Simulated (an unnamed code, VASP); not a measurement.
**One calculation of Sc, two programs**

The input POSCAR:

```
Sc
1.0
    3.3280716152      0.0000000000      0.0000000000
   -1.6640358076      2.8821945644      0.0000000000
    0.0000000000      0.0000000000      5.2121495536
Sc
2
Direct
    0.3333333333      0.6666666667      0.2500000000
    0.6666666667      0.3333333333      0.7500000000
```

The input INCAR.step1:

```
SYSTEM = Sc
PREC = Accurate ; ENCUT = 520
ISMEAR = 1 ; SIGMA = 0.01
LREAL = .False. ; LASPH = .True.
NELM = 80 ; NBANDS = 18
GGA = PE ; ALGO = Normal
EDIFF = 1E-4 ; LWAVE = .True.
LCHARG = .False.
```

Contents of INCAR.step2:

```
SYSTEM = Sc
PREC = Accurate ; ENCUT = 520
EDIFF = 1E-7 ; ISMEAR = 1
SIGMA = 0.01 ; LREAL = .False.
LASPH = .True. ; NELM = 80
ALGO = Normal ; ISIF = 2
LWAVE = .False. ; LCHARG = .False.
METAGGA = R2SCAN ; LMIXTAU = .True.
NBANDS = 18 ; ISTART = 1
```

KPOINTS

```
Automatic mesh
0
Gamma
  11 11 6
  0 0 0
```

Input for the unnamed code:

```yaml
crystal:
  lattice:
    - [3.3280716152, 0.0, 0.0]
    - [-1.6640358076, 2.8821945644, 0.0]
    - [0.0, 0.0, 5.2121495536]
  atoms:
    - { symbol: Sc, position: [0.3333333333, 0.6666666667, 0.25] }
    - { symbol: Sc, position: [0.6666666667, 0.3333333333, 0.75] }
hamiltonian:
  xc: r2scan
  pseudopotentials:
    kind: paw
    paw:
      Sc: "pseudopotentials/Sc.paw"
basis:
  ecutwfc: 500
  fft_grid_basis: typed
kpoints:
  mp_grid: { grid: [11, 11, 6], shift: [0, 0, 0] }
magnetization:
  spin_polarized: false
scf:
  occupations: { method: methfessel_paxton, width: 0.01 }
  lower_state_search: "off"
output:
  stress: true
  write_density: true
  write_potential: true
  elf: true
  volumetric_format: npy
```

Alike in both runs: task single point; functional r2SCAN; k mesh 11 × 11 × 6; occupations methfessel-paxton of order 1, width 0.01 eV; no spin polarisation.

```csv
,VASP,unnamed code
version,VASP 6.6.1,unnamed code
potentials or method,"VASP PAW PBE potentials, release 64 (Sc_sv)","plane waves (500 eV) with PAW, scalar-relativistic"
plane-wave cutoff (eV),520,500
valence electrons in the cell,22,22
```

VASP gave:

```
pressure (GPa)                                                : -0.1
traceless stress, the component that is largest in VASP (GPa) : -0.25
```

**Question.** What did the unnamed code give for the same quantities?

**Answer.** Pressure (GPa): -0.3; traceless stress, the component that is largest in VASP (GPa): -0.26.

VASP's potentials were made for PBE, not for r2SCAN. With one functional, cell and mesh, what is left measures potentials, basis and numerics.

Time and hardware:

|  | unnamed code | VASP |
| --- | --- | --- |
| wall time | 3.4 s | not given |
| run on | 2 threads | 1 core |
| processor | Arm Neoverse V2 | Intel Xeon 6975P-C (Granite Rapids) |
| launch command | `dft run input.yaml --threads 2 --pin off --max-ram 5120MiB --backend cpu --events-out ev --progress --plain --runs-dir out` | `mpirun -np 1 vasp_std > vasp.out` |

Each time is that of a single run on a shared host, so it is rough. A time includes anything else that the run computed. The unnamed code was a development build.
